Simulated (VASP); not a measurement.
# Ir (P6_3/mmc) in VASP: relaxation of cell and atoms with PBE

Aim: the relaxation of cell and atoms of Ir with PBE.

Everything below comes from runs of VASP 6.6.1. Logs are shortened: lines on timing, memory, paths and dates and some standing lists are left out, and cuts for length are marked.

### Step 1. The cell of the first run

It takes space group P6_3/mmc (No. 194, hexagonal). Conventional cell: a = 2.748 Å, b = 2.748 Å, c = 4.453 Å, α = 90.00°, β = 90.00°, γ = 120.00°. Within 3.6 Å of Ir (site symmetry -6m2) lie 12 Ir at 2.73 to 2.75 Å.

This isn't the form of Ir at room conditions, which is fcc.

### Step 2. Relaxation of cell and atoms, PBE

INCAR reads:

```
PREC = Accurate
ENCUT = 600
EDIFF = 1E-6
ISMEAR = 0
SIGMA = 0.1
LREAL = F
LASPH = T
NELM = 60
ALGO = Fast
ISIF = 3
LWAVE = F
LCHARG = F
GGA = PE
IBRION = 2
NSW = 80
EDIFFG = -0.015
```

KPOINTS reads:

```
Automatic mesh
0
Gamma
  8 9 9
```

POSCAR reads:

```
Ir
1.0
    0.0000000000      0.0000000000     -4.4532263859
   -4.1221438018     -2.3799208336      0.0000000000
    0.0000000001      4.7598416672      0.0000000000
Ir
6
Direct
    0.2500000000      0.3333333333      0.3333333333
    0.2500000000      0.6666666667      1.0000000000
    0.2500000000      1.0000000000      0.6666666667
    0.7500000000      0.6666666667      0.6666666667
    0.7500000000      1.0000000000      0.3333333333
    0.7500000000      0.3333333333      1.0000000000
```

Potentials or basis: VASP PAW PBE potentials, release 64 (Ir).

Run with:

```sh
cat potpaw_PBE.64/Ir/POTCAR > POTCAR
mpirun -np 1 vasp_std > vasp.out
```

OUTCAR:

```text
PREC = Accurate
   ENCUT = 600
   EDIFF = 1E-6
   ISMEAR = 0
   LREAL = F
   LASPH = T
   NELM = 60
   ISIF = 3
   GGA = PE
   IBRION = 2
   NSW = 80
   EDIFFG = -0.015

 ion  position               nearest neighbor table
   1  0.250  0.333  0.333-   6 2.73   6 2.73   5 2.73   5 2.73   4 2.73   4 2.73   3 2.75   2 2.75
                             2 2.75   3 2.75   2 2.75   3 2.75
   2  0.250  0.667  0.000-   5 2.73   5 2.73   4 2.73   4 2.73   6 2.73   6 2.73   1 2.75   3 2.75
                             1 2.75   3 2.75   3 2.75   1 2.75
   3  0.250  0.000  0.667-   6 2.73   6 2.73   4 2.73   4 2.73   5 2.73   5 2.73   1 2.75   2 2.75
                             2 2.75   1 2.75   2 2.75   1 2.75
   4  0.750  0.667  0.667-   2 2.73   2 2.73   3 2.73   3 2.73   1 2.73   1 2.73   5 2.75   6 2.75
                             6 2.75   5 2.75   6 2.75   5 2.75
   5  0.750  0.000  0.333-   2 2.73   2 2.73   1 2.73   1 2.73   3 2.73   3 2.73   4 2.75   6 2.75
                             6 2.75   6 2.75   4 2.75   4 2.75
   6  0.750  0.333  0.000-   3 2.73   3 2.73   1 2.73   1 2.73   2 2.73   2 2.73   4 2.75   5 2.75
                             4 2.75   5 2.75   5 2.75   4 2.75

  LATTYP: Found a hexagonal cell.
 ALAT       =     4.7598416672
 C/A-ratio  =     0.9355828822

  Lattice vectors:

 A1 = (  -4.1221438018,  -2.3799208336,   0.0000000000)
 A2 = (   0.0000000001,   4.7598416672,   0.0000000000)
 A3 = (   0.0000000000,   0.0000000000,  -4.4532263859)

Analysis of symmetry for initial positions (statically):
=====================================================================
 Subroutine PRICEL returns following result:

  LATTYP: Found a hexagonal cell.
 ALAT       =     2.7480958684
 C/A-ratio  =     1.6204770864

  Lattice vectors:

 A1 = (   2.7480958684,  -0.0000000000,   0.0000000000)
 A2 = (  -1.3740479342,  -2.3799208336,   0.0000000000)
 A3 = (   0.0000000000,   0.0000000000,  -4.4532263859)

   3 primitive cells build up your supercell.

 Routine SETGRP: Setting up the symmetry group for a
 hexagonal supercell.

 Subroutine GETGRP returns: Found 24 space group operations
 (whereof 12 operations were pure point group operations)
 out of a pool of 24 trial point group operations.

The static configuration has the point symmetry D_3d.
 The point group associated with its full space group is D_6h.

Analysis of symmetry for dynamics (positions and initial velocities):
=====================================================================
 Subroutine PRICEL returns following result:

  LATTYP: Found a hexagonal cell.
 ALAT       =     2.7480958684
 C/A-ratio  =     1.6204770864

  Lattice vectors:

 A1 = (   2.7480958684,  -0.0000000000,   0.0000000000)
 A2 = (  -1.3740479342,  -2.3799208336,   0.0000000000)
 A3 = (   0.0000000000,   0.0000000000,  -4.4532263859)

   3 primitive cells build up your supercell.

 Routine SETGRP: Setting up the symmetry group for a
 hexagonal supercell.

 Subroutine GETGRP returns: Found 24 space group operations
 (whereof 12 operations were pure point group operations)
 out of a pool of 24 trial point group operations.

The dynamic configuration has the point symmetry D_3d.
 The point group associated with its full space group is D_6h.

 Subroutine INISYM returns: Found 24 space group operations
 (whereof 12 operations are pure point group operations),
 and found     3 'primitive' translations

----------------------------------------------------------------------------------------

                                     Primitive cell

  volume of cell :      29.1252

  direct lattice vectors                    reciprocal lattice vectors
     2.748095868 -0.000000000  0.000000000     0.363888324 -0.210091022  0.000000000
    -1.374047934 -2.379920834  0.000000000    -0.000000000 -0.420182044  0.000000000
     0.000000000  0.000000000 -4.453226386     0.000000000  0.000000000 -0.224556291

  length of vectors
     2.748095868  2.748095868  4.453226386     0.420182044  0.420182044  0.224556291

  position of ions in fractional coordinates (direct lattice)
     0.333333333  0.666666667  0.250000000
     0.666666667  0.333333333  0.750000000

  ion indices of the primitive-cell ions
   primitive index   ion index
                 1           1
                 2           5

----------------------------------------------------------------------------------------

 KPOINTS: Automatic mesh

Automatic generation of k-mesh.
 Grid dimensions read from file:
 generate k-points for:    8    9    9

 Generating k-lattice:

  Cartesian coordinates                     Fractional coordinates (reciprocal lattice)
     0.000000000  0.000000000 -0.028069536     0.125000000  0.000000000  0.000000000
    -0.026954691  0.000000000  0.000000000     0.000000000  0.111111111  0.000000000
    -0.013477345  0.023343447  0.000000000     0.000000000 -0.000000000  0.111111111

  Length of vectors
     0.028069536  0.026954691  0.026954691

  Shift w.r.t. Gamma in fractional coordinates (k-lattice)
     0.000000000  0.000000000  0.000000000

 Subroutine IBZKPT returns following result:
 ===========================================

 Found     60 irreducible k-points:

 Following reciprocal coordinates:
            Coordinates               Weight
  0.000000  0.000000  0.000000      1.000000
  0.125000  0.000000  0.000000      2.000000
  0.250000  0.000000  0.000000      2.000000
  0.375000  0.000000  0.000000      2.000000
  0.500000  0.000000  0.000000      1.000000
  0.000000  0.111111 -0.000000      6.000000
[... 16 lines left out ...]
  0.250000  0.444444 -0.000000     12.000000
  0.375000  0.444444 -0.000000     12.000000
 [... further k-points ...]
   k-points           NKPTS =     60   k-points in BZ     NKDIM =     60   number of bands    NBANDS=     32
   number of dos      NEDOS =    301   number of ions     NIONS =      6
   total plane-waves  NPLWV =  57600
   dimension x,y,z NGX =    36 NGY =   40 NGZ =   40
   dimension x,y,z NGXF=    72 NGYF=   80 NGZF=   80
   ions per type =               6
   NGX,Y,Z   is equivalent  to a cutoff of  13.44, 13.97, 13.97 a.u.
   NGXF,Y,Z  is equivalent  to a cutoff of  26.88, 27.94, 27.94 a.u.
 SYSTEM =  unknown system
   PREC   = accura    normal or accurate (medium, high low for compatibility)
   ISTART =      0    job   : 0-new  1-cont  2-samecut
   ICHARG =      2    charge: 1-file 2-atom 10-const
   ISPIN  =      1    spin polarized calculation?
   LNONCOLLINEAR =      F non collinear calculations
   LSORBIT =      F    spin-orbit coupling
   LASPH  =      T    aspherical Exc in radial PAW
   ENCUT  =  600.0 eV  44.10 Ry    6.64 a.u.   8.89  9.51  9.51*2*pi/ulx,y,z
   NELM   =     60;   NELMIN=  2; NELMDL= -5     # of ELM steps
   EDIFF  = 0.1E-05   stopping-criterion for ELM
   LREAL  =      F    real-space projection
   EDIFFG = -.1E-01   stopping-criterion for IOM
   NSW    =     80    number of steps for IOM
   IBRION =      2    ionic relax: 0-MD 1-quasi-New 2-CG
   NFREE  =      1    steps in history (QN), initial steepest desc. (CG)
   ISIF   =      3    stress and relaxation
   ISYM   =      2    0-nonsym 1-usesym 2-fastsym
   POTIM  = 0.5000    time-step for ionic-motion
   TEBEG  =    0.0;   TEEND  =   0.0 temperature during run
   PSTRESS=    0.0 pullay stress
   NELECT =      54.0000    total number of electrons
   NUPDOWN=      -1.0000    fix difference up-down
   EMIN   =  10.00;   EMAX   =-10.00  energy-range for DOS
   EFERMI =   0.00;   METHOD = LEGACY
   ISMEAR =     0;   SIGMA  =   0.10  broadening in eV -4-tet -1-fermi 0-gaus
   EFERMI_NEDOS =   21; number of points for ismear=-14 and -15
   IALGO  =     68    algorithm
   IMIX   =      4    mixing-type and parameters
     AMIX     =   0.40;   BMIX     =  1.00
     AMIX_MAG =   1.60;   BMIX_MAG =  1.00
  volume/ion in A,a.u.               =      14.56        98.27
  Fermi-wavevector in a.u.,A,eV,Ry     =   1.394470  2.635167 26.457175  1.944547
  Thomas-Fermi vector in A             =   2.518016
   LORBIT       =      0    0 simple, 1 ext, 2 COOP (PROOUT), +10 PAW based schemes
   GGA     = PE    functional components
   LHFCALC =     F    Hartree Fock is set to
   AEXX    =    0.0000 exact exchange contribution
   IVDW    =     0    specifies the selected vdW correction
   LEPSILON=     F    determine dielectric tensor
   LRPA    =     F    only Hartree local field effects (RPA)
 conjugate gradient relaxation of ions
 non-spin polarized calculation
 RMM-DIIS sequential band-by-band and
 Gauss-broadening in eV      SIGMA  =   0.10
  energy-cutoff  :      600.00
  volume of cell :       87.38
 maximum number of plane-waves:      2958
 NGX is ok and might be reduce to    36
   NGX = 17   NGY = 19   NGZ = 19

--------------------------------------- Ionic step        1  -------------------------------------------

 number of electron      53.9999998 magnetization

 Free energy of the ion-electron system (eV)
  ---------------------------------------------------
  ext. energy  EPLUGINS =         0.00000000
  ---------------------------------------------------
  free energy    TOTEN  =       -52.66101408 eV

  energy without entropy =      -52.61647658  energy(sigma->0) =      -52.63874533

 E-fermi :  10.0329     XC(G=0): -13.8160

 val. band max:       10.0283046554   @ k =   0.3750   0.2222   0.1111
 cond. band min:      10.0515175277   @ k =   0.0000   0.3333   0.2222
 fundamental gap:      0.0232128723
 Fermi energy:        10.0329221306

 k-point     1 :       0.0000    0.0000    0.0000
  band No.  band energies     occupation
      1      -0.8995      2.00000
      2       2.1370      2.00000
      3       3.4554      2.00000
      4       3.4554      2.00000
      5       4.3662      2.00000
      6       4.3662      2.00000
[... 24 lines left out ...]
     31      10.3258      0.00003
     32      10.3258      0.00003
[... 867 lines left out ...]
 POSITION                                       TOTAL-FORCE (eV/Angst)
 -----------------------------------------------------------------------------------
     -1.37726      0.79516     -1.11732        -0.000000     -0.000000     -0.000000
     -2.75453     -1.59033     -1.11732        -0.000000     -0.000000     -0.000000
     -4.13179      0.79516     -1.11732        -0.000000     -0.000000     -0.000000
     -2.75453      1.59033     -3.35197         0.000000     -0.000000      0.000000
      0.00000      1.59033     -3.35197         0.000000      0.000000      0.000000
     -1.37726      3.97582     -3.35197        -0.000000      0.000000      0.000000
 -----------------------------------------------------------------------------------
    total drift:                                0.000000      0.000000     -0.000000

  FREE ENERGIE OF THE ION-ELECTRON SYSTEM (eV)
  ---------------------------------------------------
  free  energy   TOTEN  =       -52.6573833867 eV

  energy  without entropy=      -52.6124617689  energy(sigma->0) =      -52.63492258

--------------------------------------- Ionic step        3  -------------------------------------------

 number of electron      53.9999998 magnetization

 Free energy of the ion-electron system (eV)
  ---------------------------------------------------
  ext. energy  EPLUGINS =         0.00000000
  ---------------------------------------------------
  free energy    TOTEN  =       -52.66134296 eV

  energy without entropy =      -52.61671432  energy(sigma->0) =      -52.63902864

 E-fermi :   9.9997     XC(G=0): -13.8049

 val. band max:        9.9949935949   @ k =   0.3750   0.2222   0.1111
 cond. band min:      10.0177554110   @ k =   0.1250   0.0000   0.0000
 fundamental gap:      0.0227618160
 Fermi energy:         9.9997172029

 k-point     1 :       0.0000    0.0000    0.0000
  band No.  band energies     occupation
      1      -0.9113      2.00000
      2       2.1238      2.00000
      3       3.4435      2.00000
      4       3.4435      2.00000
      5       4.3495      2.00000
      6       4.3495      2.00000
[... 24 lines left out ...]
     31      10.2893      0.00004
     32      10.2893      0.00004
[... 818 lines left out ...]
 VOLUME and BASIS-vectors are now :
 -----------------------------------------------------------------------------
  energy-cutoff  :      600.00
  volume of cell :       87.54
      direct lattice vectors                 reciprocal lattice vectors
     0.000000000  0.000000000 -4.456886214    -0.000000000 -0.000000000 -0.224371894
    -4.124341617 -2.381189743  0.000000000    -0.242462941  0.000000000  0.000000000
     0.000000000  4.762379485 -0.000000000    -0.121231471  0.209979067  0.000000000

 POSITION                                       TOTAL-FORCE (eV/Angst)
 -----------------------------------------------------------------------------------
     -1.37478      0.79373     -1.11422        -0.000000      0.000000      0.000000
     -2.74956     -1.58746     -1.11422        -0.000000      0.000000      0.000000
      0.00000      3.17492     -1.11422        -0.000000     -0.000000      0.000000
     -2.74956      1.58746     -3.34266         0.000000     -0.000000     -0.000000
      0.00000      1.58746     -3.34266         0.000000     -0.000000      0.000000
     -1.37478     -0.79373     -3.34266        -0.000000      0.000000     -0.000000
 -----------------------------------------------------------------------------------
    total drift:                                0.000000      0.000000     -0.000000

  FREE ENERGIE OF THE ION-ELECTRON SYSTEM (eV)
  ---------------------------------------------------
  free  energy   TOTEN  =       -52.6613429643 eV

  energy  without entropy=      -52.6167143199  energy(sigma->0) =      -52.63902864

 reached required accuracy - stopping structural energy minimisation
```

Run time: 4.1 min. Hardware: 1 thread of Intel Xeon 6975P-C (Granite Rapids), shared host; peak memory 0.33 GiB.

Results:

| Item | Value |
| --- | --- |
| Free energy | -52.6613 eV |
| Relaxed volume | 14.59 Å³/atom |
| Relaxed cell | a = 4.457 Å, b = 4.762 Å, c = 4.762 Å, α = 120.00°, β = 90.00°, γ = 90.00° |
| Space group after relaxing (to 0.1 Å) | P6_3/mmc (No. 194) |
| Energy gained by relaxing | 0.1 meV/atom |
| Ionic steps | 3 |
| Pressure after relaxing | 0.0 GPa |
| Band gap on the k mesh | zero (bands 27 and 28 overlap by 1.01 eV) |

Step by step:
```csv
step,energy change (eV),largest force (eV/Å),pressure (GPa),volume (Å³)
1,0.0000,0.0000,0.63,87.38
2,0.0036,0.0000,-2.25,88.10
3,-0.0003,0.0000,0.01,87.54
```

Final structure:
```cif
data_structure
_symmetry_space_group_name_H-M 'P 1'
_symmetry_Int_Tables_number 1
_cell_length_a 4.4569
_cell_length_b 4.7624
_cell_length_c 4.7624
_cell_angle_alpha 120.000
_cell_angle_beta 90.000
_cell_angle_gamma 90.000
_cell_volume 87.54
loop_
_atom_site_label
_atom_site_type_symbol
_atom_site_fract_x
_atom_site_fract_y
_atom_site_fract_z
_atom_site_occupancy
Ir1 Ir 0.25000 0.33333 0.33333 1
Ir2 Ir 0.25000 0.66667 0.00000 1
Ir3 Ir 0.25000 0.00000 0.66667 1
Ir4 Ir 0.75000 0.66667 0.66667 1
Ir5 Ir 0.75000 0.00000 0.33333 1
Ir6 Ir 0.75000 0.33333 0.00000 1
```

Levels at points of the mesh, in eV from the Fermi level:
| k point | band 24 | band 25 | band 26 | band 27 | band 28 | band 29 | band 30 | band 31 |
| --- | --- | --- | --- | --- | --- | --- | --- | --- |
| (0.00, 0.00, 0.00) | -0.74 | -0.05 | -0.05 | -0.05 | -0.05 | 0.25 | 0.25 | 0.29 |
| (0.50, 0.00, 0.00) | -2.30 | -0.47 | -0.47 | -0.47 | -0.47 | 0.28 | 0.28 | 0.28 |

Caveat: spin-orbit coupling is left out, which moves the levels of the heavy elements.
